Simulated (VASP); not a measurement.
# Al (a cell with a defect): single point with PBEsol

The system is Al (a cell with a defect).

```xyz
31
Lattice="8.1000 0.0000 0.0000 0.0000 8.1000 0.0000 0.0000 0.0000 8.1000" Properties=species:S:1:pos:R:3 pbc="T T T"
Al    4.0511   -0.0027   -0.0067
Al    6.0621    2.0362   -0.0065
Al    6.0667   -0.0031    2.0091
Al    0.0010   -0.0035   -0.0065
Al    2.0399    2.0363   -0.0069
Al    4.0506    4.0466   -0.0063
Al    6.0620    6.0580   -0.0060
Al    2.0344   -0.0037    2.0092
Al    4.0505    2.0354    2.0044
Al    6.0620    4.0467    2.0046
Al    4.0514   -0.0037    4.0445
Al    6.0668    2.0299    4.0429
Al    6.0666   -0.0034    6.0777
Al    0.0014    4.0469   -0.0068
Al    2.0399    6.0579   -0.0075
Al    0.0009    2.0306    2.0094
Al    2.0400    4.0464    2.0041
Al    4.0508    6.0586    2.0042
Al    2.0353    2.0301    4.0426
Al    4.0513    4.0468    4.0432
Al    6.0666    6.0623    4.0438
Al    2.0355   -0.0031    6.0779
Al    4.0516    2.0368    6.0821
Al    6.0620    4.0465    6.0825
Al    0.0015    6.0622    2.0096
Al    0.0013    4.0459    4.0439
Al    2.0350    6.0627    4.0428
Al    0.0010    2.0301    6.0771
Al    2.0402    4.0464    6.0817
Al    4.0509    6.0574    6.0826
Al    0.0011    6.0632    6.0774
```

```json
{"Program": "VASP 6.6.1", "Task": "single point", "Functional": "PBEsol", "Potentials or basis": "VASP PAW PBE potentials, release 64 (Al)", "Cutoff": "400 eV", "k mesh": "2 × 2 × 2", "Occupations": "fermi-dirac, width 0.15 eV", "Spin": "no spin polarisation"}
```

The pressure is -2.1 GPa and the largest force is 0.004 eV/Å. The band gap on the k mesh is zero (an odd number of electrons rules out a gap without spin polarisation).

Forces in eV/Å, atoms in the order of the input:
```
Al  -0.001  0.000  0.000
Al   0.000  0.000  0.000
Al   0.002 -0.001  0.001
Al  -0.001  0.001  0.000
Al   0.001 -0.002  0.000
Al   0.002  0.002  0.000
Al   0.000 -0.002 -0.001
Al   0.002  0.001  0.000
Al   0.001  0.000 -0.001
Al   0.000  0.001 -0.001
Al  -0.002  0.001 -0.003
Al   0.001  0.001  0.001
Al   0.002  0.000  0.000
Al  -0.002 -0.001 -0.001
Al   0.001 -0.001  0.004
Al   0.000 -0.001 -0.001
Al   0.000  0.002  0.001
Al   0.000 -0.003 -0.001
Al   0.000  0.000  0.002
Al  -0.002 -0.001 -0.001
Al   0.003  0.001 -0.001
Al   0.000  0.001 -0.003
Al  -0.002 -0.002  0.001
Al   0.001  0.001  0.001
Al  -0.002  0.001  0.000
Al  -0.001  0.002 -0.001
Al   0.000  0.000  0.003
Al   0.000  0.000  0.000
Al   0.000  0.001  0.001
Al   0.001 -0.001  0.001
Al  -0.001 -0.002 -0.002
```

Levels at points of the mesh, in eV from the Fermi level:
```csv
k point,band 45,band 46,band 47,band 48,band 49,band 50,band 51,band 52
"(0.00, 0.00, 0.00)",-0.11,0.46,0.61,0.61,0.61,0.71,0.71,1.40
"(0.50, 0.00, 0.00)",-0.06,-0.05,-0.02,-0.01,-0.01,0.32,0.55,0.55
"(0.00, 0.50, 0.00)",-0.06,-0.05,-0.02,-0.01,-0.01,0.32,0.54,0.55
"(0.00, 0.00, 0.50)",-0.06,-0.05,-0.02,-0.01,-0.01,0.32,0.55,0.55
"(0.50, 0.50, 0.00)",-0.12,-0.11,-0.10,0.64,1.18,1.18,1.21,1.21
"(0.00, 0.50, 0.50)",-0.12,-0.10,-0.10,0.64,1.18,1.18,1.21,1.21
"(0.50, 0.00, 0.50)",-0.12,-0.10,-0.10,0.64,1.18,1.18,1.21,1.21
"(0.50, 0.50, 0.50)",-0.41,-0.41,-0.41,-0.41,-0.40,-0.07,-0.07,-0.07
```

It took 4.7 min on 1 thread of Intel Xeon 8481C, on a shared host, peak memory 0.44 GiB.

Caveat: the k points lie up to 0.39 Å⁻¹ apart, too coarse for converged energies and pressures of a metal; the PAW data sets were made with another functional, which shifts forces and pressure a little.
